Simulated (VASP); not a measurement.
Here is a VASP 6.6.1 calculation.

File INCAR:

```
PREC = Accurate ; ENCUT = 500
EDIFF = 1E-6 ; ISMEAR = 1
SIGMA = 0.1 ; LREAL = F
LASPH = T ; NELM = 120
ALGO = Normal ; ISIF = 2
LWAVE = F ; LCHARG = F
GGA = CA ; NBANDS = 20
GGA_COMPAT = F
```

The input KPOINTS:

```
regular mesh
0
Gamma
  14 14 7
```

Contents of POSCAR:

```
AgRh
1.0
    2.7775880000      0.0000000000      0.0000000000
   -1.3887940000      2.4054620000      0.0000000000
    0.0000000000      0.0000000000      4.8086020000
Ag Rh
1 1
Direct
    0.0000000000      0.0000000000      0.5000000000
    0.6666666667      0.3333333333      0.0000000000
```

Potentials or basis: VASP PAW LDA potentials, release 64 (Ag, Rh_pv).

Launch:

```console
$ cat potpaw_LDA.64/Ag/POTCAR potpaw_LDA.64/Rh_pv/POTCAR > POTCAR
$ mpirun -np 1 vasp_std > vasp.out
```

Estimate the pressure.

-15.3 GPa.

Predict the band gap on the k mesh.

zero (bands 13 and 14 overlap by 1.32 eV).

Stress tensor (GPa, compression positive):
```
-15.54   0.00   0.00
  0.00 -15.54   0.00
  0.00   0.00 -14.94
```

Caveat: the cell stands under tension.

Time and hardware: the LDA single point behind this (2 atoms in its input) took 46 s (wall time) on one MPI rank of Intel Xeon 8481C. The host was shared with other jobs.
